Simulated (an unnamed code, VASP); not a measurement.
**Bi3B in VASP and in the unnamed code**

```xyz
4
Lattice="4.8108 0.0000 0.0000 0.0000 4.8108 0.0000 0.0000 0.0000 4.8108" Properties=species:S:1:pos:R:3 pbc="T T T"
B     0.0000    0.0000    0.0000
Bi    0.0000    2.4054    2.4054
Bi    2.4054    0.0000    2.4054
Bi    2.4054    2.4054    0.0000
```

Alike in both runs: functional PBE; k mesh 4 × 4 × 4; occupations gaussian, width 0.1 eV; no spin polarisation.

The unnamed code relaxed the structure, and its values are those at the end. VASP's run is a single point on that final structure, the one shown.

|  | VASP | unnamed code |
| --- | --- | --- |
| version | VASP 6.6.1 | unnamed code |
| potentials or method | VASP PAW PBE potentials, release 64 (B, Bi_d) | scalar-relativistic, plane waves, PAW |
| plane-wave cutoff (eV) | 520 | 420 |
| valence electrons in the cell | 48 | 48 |

The unnamed code gave:

| Property | Result |
| --- | --- |
| gap on the k mesh at the Fermi level (eV) | none |
| pressure (GPa) | -0.3 |

What did VASP give for the same quantities?

gap on the k mesh at the Fermi level (eV): none; pressure (GPa): -0.4.

A gap of «none» marks a metal or a gap that the smearing closes. With one functional, cell and mesh, what is left measures potentials, basis and numerics.

Spin-orbit coupling is off throughout.

Cost of the runs:

|  | VASP | unnamed code |
| --- | --- | --- |
| wall time | not given | 4.8 s |
| run on | 1 core | 1 thread |
| processor | AMD EPYC 9R45 (Zen 5) | Arm Neoverse V2 |
| launch command | `mpirun -np 1 vasp_std > vasp.out` | `dft run input.yaml --threads 1 --pin off --max-ram 2560MiB --backend cpu --events-out ev --progress --plain --runs-dir out` |

Each run was timed once on a host shared with other jobs, which can slow it. The unnamed code's time covers its whole relaxation, of 3 steps. The unnamed code was a development build. These times show the scale of the cost.
